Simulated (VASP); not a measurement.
Set up this calculation in VASP 6.6.1, as the native input.

```
Task                   : single point
Functional             : PBE
Potentials or basis    : VASP PAW PBE potentials, release 64 (Ta_pv, N)
Cutoff                 : 600 eV
k mesh                 : 15 × 15 × 15
Occupations            : methfessel-paxton, width 0.1 eV
Spin                   : no spin polarisation
Dipole correction      : no
Further INCAR settings : ALGO = Normal; EDIFF = 1e-06; NBANDS = 15
```

The structure of TaN lies in POSCAR:

```
TaN
1.0
    0.0000000000      2.2078654389      2.2078654389
    2.2078654389      0.0000000000      2.2078654389
    2.2078654389      2.2078654389      0.0000000000
Ta N
1 1
Direct
    0.5000000000      0.5000000000      0.5000000000
    0.0000000000      0.0000000000      0.0000000000
```

The input as run:

INCAR

```
ALGO = Normal
EDIFF = 1E-6
ENCUT = 600
GGA = PE
GGA_COMPAT = F
ISIF = 2
ISMEAR = 1
LASPH = T
LCHARG = T
LELF = T
LREAL = F
LVHAR = T
LWAVE = F
NBANDS = 15
NELM = 120
PREC = Accurate
SIGMA = 0.1
```

KPOINTS

```
k-points
0
Gamma
  15 15 15
```

Potentials or basis: VASP PAW PBE potentials, release 64 (Ta_pv, N).

Command:

```console
$ cat potpaw_PBE.64/Ta_pv/POTCAR potpaw_PBE.64/N/POTCAR > POTCAR
$ mpirun -np 1 vasp_std > vasp.out
```

It gave:

The pressure is 0.9 GPa. The band gap on the k mesh is zero (bands 8 and 9 overlap by 3.85 eV).

Caveat: spin-orbit coupling is left out, which moves the levels of the heavy elements.

Wall time 98 s on 1 thread of Intel Xeon 8481C, on a shared host, peak memory 0.19 GiB.
